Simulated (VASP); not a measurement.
# Al (P6_3/mmc) in VASP: single point with PBEsol

Aim: the single point of Al with PBEsol.

Program: VASP 6.6.1. These are calculated values, not measurements. Logs are shortened: lines on timing, memory, paths and dates and some standing lists are left out, and cuts for length are marked.

**1. The cell of the first run**

The structure is hexagonal, space group P6_3/mmc (No. 194). The conventional cell has a = 2.672 Å, b = 2.672 Å, c = 4.867 Å, α = 90.00°, β = 90.00°, γ = 120.00°. Al (site symmetry -6m2) has 12 Al at 2.67 to 2.88 Å within 3.5 Å.

This isn't the form of Al at room conditions, which is fcc.

**2. Single point, PBEsol (strain -0.050 along x and y, +0.000 along z)**

The input, INCAR:

```
SYSTEM = Al
ALGO     = Normal         ! electronic algorithm
EDIFF    = 1E-6           ! SCF threshold, eV
ENCUT    = 500            ! plane-wave cutoff, eV
GGA      = PS             ! functional
GGA_COMPAT= .FALSE.      
ISIF     = 2              ! what is computed and relaxed
ISMEAR   = 0              ! smearing method
LASPH    = .TRUE.         ! aspherical terms in the spheres
LCHARG   = .TRUE.         ! write CHGCAR
LELF     = .TRUE.         ! ELF
LREAL    = .FALSE.        ! projectors in reciprocal space
LVHAR    = .TRUE.       
LWAVE    = .FALSE.        ! write WAVECAR
NBANDS   = 10             ! bands
NELM     = 120            ! most SCF steps
PREC     = Accurate       ! precision mode
SIGMA    = 0.15           ! smearing width, eV
```

The input, KPOINTS:

```
k-points
0
G
  21 21 10
  0 0 0
```

The input, POSCAR:

```
Al
1.0
    2.6718325839      0.0000000000      0.0000000000
   -1.3359162919      2.3138748923      0.0000000000
    0.0000000000      0.0000000000      4.8668500000
Al
2
Direct
    0.6666666667      0.3333333333      0.7500000000
    0.3333333333      0.6666666667      0.2500000000
```

Potentials or basis: VASP PAW PBE potentials, release 64 (Al).

Command:

```
$ cat potpaw_PBE.64/Al/POTCAR > POTCAR
$ mpirun -np 1 vasp_std > vasp.out
```

OUTCAR:

```text
SYSTEM = Al
   EDIFF = 1E-6
   ENCUT = 500
   GGA = PS
   ISIF = 2
   ISMEAR = 0
   LASPH = .TRUE.
   LREAL = .FALSE.
   NELM = 120
   PREC = Accurate

 ion  position               nearest neighbor table
   1  0.667  0.333  0.750-   2 2.88   2 2.88   2 2.88   2 2.88   2 2.88   2 2.88
   2  0.333  0.667  0.250-   1 2.88   1 2.88   1 2.88   1 2.88   1 2.88   1 2.88

  LATTYP: Found a hexagonal cell.
 ALAT       =     2.6718325839
 C/A-ratio  =     1.8215400281

  Lattice vectors:

 A1 = (   2.6718325839,   0.0000000000,   0.0000000000)
 A2 = (  -1.3359162919,   2.3138748923,   0.0000000000)
 A3 = (   0.0000000000,   0.0000000000,   4.8668500000)

Analysis of symmetry for initial positions (statically):
=====================================================================
 Subroutine PRICEL returns:
 Original cell was already a primitive cell.

 Routine SETGRP: Setting up the symmetry group for a
 hexagonal supercell.

 Subroutine GETGRP returns: Found 24 space group operations
 (whereof 12 operations were pure point group operations)
 out of a pool of 24 trial point group operations.

The static configuration has the point symmetry D_3d.
 The point group associated with its full space group is D_6h.

Analysis of symmetry for dynamics (positions and initial velocities):
=====================================================================
 Subroutine PRICEL returns:
 Original cell was already a primitive cell.

 Routine SETGRP: Setting up the symmetry group for a
 hexagonal supercell.

 Subroutine GETGRP returns: Found 24 space group operations
 (whereof 12 operations were pure point group operations)
 out of a pool of 24 trial point group operations.

The dynamic configuration has the point symmetry D_3d.
 The point group associated with its full space group is D_6h.

 Subroutine INISYM returns: Found 24 space group operations
 (whereof 12 operations are pure point group operations),
 and found     1 'primitive' translations

----------------------------------------------------------------------------------------

                                     Primitive cell

  volume of cell :      30.0883

  direct lattice vectors                    reciprocal lattice vectors
     2.671832584  0.000000000  0.000000000     0.374274947  0.216087742  0.000000000
    -1.335916292  2.313874892  0.000000000     0.000000000  0.432175483  0.000000000
     0.000000000  0.000000000  4.866850000     0.000000000  0.000000000  0.205471712

  length of vectors
     2.671832584  2.671832584  4.866850000     0.432175483  0.432175483  0.205471712

  position of ions in fractional coordinates (direct lattice)
     0.666666667  0.333333333  0.750000000
     0.333333333  0.666666667  0.250000000

  ion indices of the primitive-cell ions
   primitive index   ion index
                 1           1
                 2           2

----------------------------------------------------------------------------------------

 KPOINTS: k-points

Automatic generation of k-mesh.
 Grid dimensions read from file:
 generate k-points for:   21   21   10

 Generating k-lattice:

  Cartesian coordinates                     Fractional coordinates (reciprocal lattice)
     0.017822617  0.010289892  0.000000000     0.047619048 -0.000000000  0.000000000
     0.000000000  0.020579785  0.000000000     0.000000000  0.047619048  0.000000000
     0.000000000  0.000000000  0.020547171     0.000000000  0.000000000  0.100000000

  Length of vectors
     0.020579785  0.020579785  0.020547171

  Shift w.r.t. Gamma in fractional coordinates (k-lattice)
     0.000000000  0.000000000  0.000000000

 Subroutine IBZKPT returns following result:
 ===========================================

 Found    288 irreducible k-points:

 Following reciprocal coordinates:
            Coordinates               Weight
  0.000000  0.000000  0.000000      1.000000
  0.047619  0.000000  0.000000      6.000000
  0.095238  0.000000  0.000000      6.000000
  0.142857 -0.000000  0.000000      6.000000
  0.190476  0.000000  0.000000      6.000000
  0.238095 -0.000000  0.000000      6.000000
[... 16 lines left out ...]
  0.142857  0.095238  0.000000     12.000000
  0.190476  0.095238  0.000000     12.000000
 [... further k-points ...]
   k-points           NKPTS =    288   k-points in BZ     NKDIM =    288   number of bands    NBANDS=     10
   number of dos      NEDOS =    301   number of ions     NIONS =      2
   total plane-waves  NPLWV =  14400
   dimension x,y,z NGX =    20 NGY =   20 NGZ =   36
   dimension x,y,z NGXF=    40 NGYF=   40 NGZF=   72
   ions per type =               2
   NGX,Y,Z   is equivalent  to a cutoff of  12.44, 12.44, 12.30 a.u.
   NGXF,Y,Z  is equivalent  to a cutoff of  24.89, 24.89, 24.59 a.u.
 SYSTEM =  Al
   PREC   = accura    normal or accurate (medium, high low for compatibility)
   ISTART =      0    job   : 0-new  1-cont  2-samecut
   ICHARG =      2    charge: 1-file 2-atom 10-const
   ISPIN  =      1    spin polarized calculation?
   LNONCOLLINEAR =      F non collinear calculations
   LSORBIT =      F    spin-orbit coupling
   LASPH  =      T    aspherical Exc in radial PAW
   ENCUT  =  500.0 eV  36.75 Ry    6.06 a.u.   4.87  4.87  8.87*2*pi/ulx,y,z
   NELM   =    120;   NELMIN=  2; NELMDL= -5     # of ELM steps
   EDIFF  = 0.1E-05   stopping-criterion for ELM
   LREAL  =      F    real-space projection
   EDIFFG = 0.1E-04   stopping-criterion for IOM
   NSW    =      0    number of steps for IOM
   IBRION =     -1    ionic relax: 0-MD 1-quasi-New 2-CG
   NFREE  =      0    steps in history (QN), initial steepest desc. (CG)
   ISIF   =      2    stress and relaxation
   ISYM   =      2    0-nonsym 1-usesym 2-fastsym
   POTIM  = 0.5000    time-step for ionic-motion
   TEBEG  =    0.0;   TEEND  =   0.0 temperature during run
   PSTRESS=    0.0 pullay stress
   NELECT =       6.0000    total number of electrons
   NUPDOWN=      -1.0000    fix difference up-down
   EMIN   =  10.00;   EMAX   =-10.00  energy-range for DOS
   EFERMI =   0.00;   METHOD = LEGACY
   ISMEAR =     0;   SIGMA  =   0.15  broadening in eV -4-tet -1-fermi 0-gaus
   EFERMI_NEDOS =   21; number of points for ismear=-14 and -15
   IALGO  =     38    algorithm
   IMIX   =      4    mixing-type and parameters
     AMIX     =   0.40;   BMIX     =  1.00
     AMIX_MAG =   1.60;   BMIX_MAG =  1.00
  volume/ion in A,a.u.               =      15.04       101.52
  Fermi-wavevector in a.u.,A,eV,Ry     =   0.956444  1.807417 12.446408  0.914785
  Thomas-Fermi vector in A             =   2.085373
   LORBIT       =      0    0 simple, 1 ext, 2 COOP (PROOUT), +10 PAW based schemes
   GGA     = PS    functional components
   LHFCALC =     F    Hartree Fock is set to
   AEXX    =    0.0000 exact exchange contribution
   IVDW    =     0    specifies the selected vdW correction
   LEPSILON=     F    determine dielectric tensor
   LRPA    =     F    only Hartree local field effects (RPA)
 non-spin polarized calculation
 Gauss-broadening in eV      SIGMA  =   0.15
  energy-cutoff  :      500.00
  volume of cell :       30.09
 maximum number of plane-waves:       783
 NGX is ok and might be reduce to    20

 number of electron       6.0000000 magnetization

 Free energy of the ion-electron system (eV)
  ---------------------------------------------------
  ext. energy  EPLUGINS =         0.00000000
  ---------------------------------------------------
  free energy    TOTEN  =        -7.99597305 eV

  energy without entropy =       -7.98618114  energy(sigma->0) =       -7.99107710

 E-fermi :   8.9318     XC(G=0): -10.5931

 val. band max:        8.9180693734   @ k =   0.2857   0.2381   0.1000
 cond. band min:       8.9318890583   @ k =   0.2857   0.2857   0.1000
 fundamental gap:      0.0138196849
 Fermi energy:         8.9317811328

 k-point     1 :       0.0000    0.0000    0.0000
  band No.  band energies     occupation
      1      -2.8489      2.00000
      2       3.0855      2.00000
      3       3.4218      2.00000
      4      19.4928      0.00000
      5      20.7190      0.00000
      6      21.8732      0.00000
      7      21.8732      0.00000
      8      22.1579      0.00000
      9      22.1579      0.00000
     10      25.4657      0.00000

 k-point     2 :       0.0476    0.0000    0.0000
  band No.  band energies     occupation
      1      -2.7863      2.00000
      2       3.1466      2.00000
      3       3.4800      2.00000
      4      19.3650      0.00000
      5      20.6063      0.00000
      6      20.7675      0.00000
      7      21.0097      0.00000
      8      22.2577      0.00000
      9      23.0591      0.00000
     10      25.3319      0.00000

 k-point     3 :       0.0952    0.0000    0.0000
  band No.  band energies     occupation
      1      -2.5987      2.00000
      2       3.3293      2.00000
      3       3.6549      2.00000
      4      18.1825      0.00000
      5      19.8582      0.00000
      6      20.1033      0.00000
      7      20.9119      0.00000
      8      21.4296      0.00000
      9      23.8381      0.00000
     10      24.1954      0.00000

 k-point     4 :       0.1429   -0.0000    0.0000
  band No.  band energies     occupation
      1      -2.2866      2.00000
      2       3.6319      2.00000
      3       3.9463      2.00000
      4      16.2887      0.00000
      5      19.2905      0.00000
      6      19.6472      0.00000
      7      20.3231      0.00000
      8      21.1379      0.00000
      9      22.3100      0.00000
     10      23.1571      0.00000
[... 222 lines left out ...]
 k-point    22 :       0.0952    0.0952    0.0000
  band No.  band energies     occupation
      1      -2.0997      2.00000
      2       3.8124      2.00000
      3       4.1213      2.00000
      4      16.2033      0.00000
      5      16.7156      0.00000
      6      20.1615      0.00000
      7      21.1518      0.00000
      8      21.2510      0.00000
      9      22.0679      0.00000
     10      22.2585      0.00000

 k-point    23 :       0.1429    0.0952    0.0000
  band No.  band energies     occupation
      1      -1.6648      2.00000
      2       4.2295      2.00000
      3       4.5296      2.00000
      4      14.4885      0.00000
      5      15.7214      0.00000
      6      19.5642      0.00000
      7      20.2788      0.00000
      8      20.3099      0.00000
      9      21.6758      0.00000
     10      21.9763      0.00000

 k-point    24 :       0.1905    0.0952    0.0000
  band No.  band energies     occupation
      1      -1.1081      2.00000
      2       4.7567      2.00000
      3       5.0547      2.00000
      4      12.6752      0.00000
      5      14.9681      0.00000
      6      18.1258      0.00000
      7      18.5262      0.00000
      8      20.0280      0.00000
      9      21.1653      0.00000
     10      21.7451      0.00000

 [... further k-points ...]

------------------------ aborting loop because EDIFF is reached ----------------------------------------

  FORCE on cell =-STRESS in cart. coord.  units (eV):
  Direction    XX          YY          ZZ          XY          YZ          ZX
  --------------------------------------------------------------------------------------
  -------------------------------------------------------------------------------------
  Total        2.4661956      2.4661956      0.3234919      0.0000000      0.0000000      0.0000000
  in kB      131.3230695    131.3230695     17.2257032      0.0000000      0.0000000      0.0000000
  external PRESSURE =      93.2906140 kB  Pullay stress =       0.0000000 kB

 VOLUME and BASIS-vectors are now :
 -----------------------------------------------------------------------------
  energy-cutoff  :      500.00
  volume of cell :       30.09
      direct lattice vectors                 reciprocal lattice vectors
     2.671832584  0.000000000  0.000000000     0.374274947  0.216087742  0.000000000
    -1.335916292  2.313874892  0.000000000     0.000000000  0.432175483  0.000000000
     0.000000000  0.000000000  4.866850000     0.000000000  0.000000000  0.205471712

 POSITION                                       TOTAL-FORCE (eV/Angst)
 -----------------------------------------------------------------------------------
      1.33592      0.77129      3.65014         0.000000     -0.000000      0.000000
     -0.00000      1.54258      1.21671        -0.000000      0.000000      0.000000
 -----------------------------------------------------------------------------------
    total drift:                                0.000000     -0.000000      0.000000

  FREE ENERGIE OF THE ION-ELECTRON SYSTEM (eV)
  ---------------------------------------------------
  free  energy   TOTEN  =        -7.9959730478 eV

  energy  without entropy=       -7.9861811425  energy(sigma->0) =       -7.99107710
```

It took 47 s on 1 thread of Intel Xeon 8481C, shared host; peak memory 0.18 GiB.

Results:

| Item | Value |
| --- | --- |
| Free energy | -7.9960 eV |
| Pressure | 9.3 GPa |
| Band gap on the k mesh | zero (bands 3 and 4 overlap by 6.29 eV) |

Caveat: the cell differs from its parent crystal (strain -0.050 along x and y, +0.000 along z); the stress differs along the axes, from 2 to 13 GPa; the PAW data sets were made with another functional, which shifts forces and pressure a little.
